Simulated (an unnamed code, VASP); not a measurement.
**Mg: VASP beside the unnamed code**

POSCAR

```
Mg
1.0
    3.2093000000      0.0000000000      0.0000000000
   -1.6046500000      2.7793353284      0.0000000000
    0.0000000000      0.0000000000      5.2103000000
Mg
2
Direct
    0.3333333333      0.6666666667      0.2500000000
    0.6666666667      0.3333333333      0.7500000000
```

Contents of INCAR.step1:

```
  PREC = Accurate
  ENCUT = 600
  ISMEAR = 0
  SIGMA = 0.1
  LREAL = False
  LASPH = True
  NELM = 80
  GGA = PE
  ALGO = Normal
  EDIFF = 1E-4
  LWAVE = True
  LCHARG = False
```

Contents of INCAR.step2:

```
  PREC = Accurate
  ENCUT = 600
  EDIFF = 1E-7
  ISMEAR = 0
  SIGMA = 0.1
  LREAL = False
  LASPH = True
  NELM = 80
  ALGO = Normal
  ISIF = 3
  LWAVE = False
  LCHARG = False
  METAGGA = R2SCAN
  LMIXTAU = True
  IBRION = 2
  NSW = 100
  EDIFFG = -0.005
  ISTART = 1
```

The input KPOINTS:

```
regular mesh
0
Gamma
  18 18 8
```

Input for the unnamed code:

```yaml
crystal:
  lattice:
    - [3.2093, 0.0, 0.0]
    - [-1.60465, 2.7793353284, 0.0]
    - [0.0, 0.0, 5.2103]
  atoms:
    - { symbol: Mg, position: [0.3333333333, 0.6666666667, 0.25] }
    - { symbol: Mg, position: [0.6666666667, 0.3333333333, 0.75] }
basis:
  ecutwfc: 500
kpoints:
  mp_grid: { grid: [18, 18, 8] }
hamiltonian:
  xc: r2scan
scf:
  occupations: { method: gaussian, width: 0.1 }
output:
  forces: true
  stress: true
  eigenvalues: true
  write_density: true
  write_potential: true
  elf: true
  volumetric_format: npy
relax:
  adjacent_minimum: "off"
  f_tol: 0.005
  max_steps: 80
  cell: { stress_tol: 0.05 }
```

Alike in both runs: task relaxation of cell and atoms; functional r2SCAN; k mesh 18 × 18 × 8; occupations gaussian, width 0.1 eV; no spin polarisation.

```csv
,VASP,unnamed code
version,VASP 6.6.1,unnamed code
potentials or method,"VASP PAW PBE potentials, release 64 (Mg)","scalar-relativistic, plane waves, PAW"
plane-wave cutoff (eV),600,500
valence electrons in the cell,4,20
```

The unnamed code gave:

```
gap on the k mesh at the Fermi level, each at its own relaxed structure (eV)  : none
relaxed volume (Å³/atom)                                                      : 22.54
relaxed length of the cell vector where the two differ most in proportion (Å) : 3.190
```

Q: Estimate VASP's values.

A: gap on the k mesh at the Fermi level, each at its own relaxed structure (eV): none; relaxed volume (Å³/atom): 22.39; relaxed length of the cell vector where the two differ most in proportion (Å): 3.182.

VASP's potentials were made for PBE, not for r2SCAN. A gap of «none» marks a metal or a gap that the smearing closes. VASP's potentials hold 4 valence electrons a cell and the unnamed code's 20, so a difference there can come from the potentials and not from the codes.

Run times:

- unnamed code: 44 s of wall time on 1 thread of an Arm Neoverse V2, started by `dft run input.yaml --threads 1 --pin off --max-ram 2560MiB --backend cpu --events-out ev --progress --plain --runs-dir out`.

Each time is that of a single run on a shared host, so it is rough. The unnamed code's time covers its whole relaxation, of 4 steps. The unnamed code was a development build.
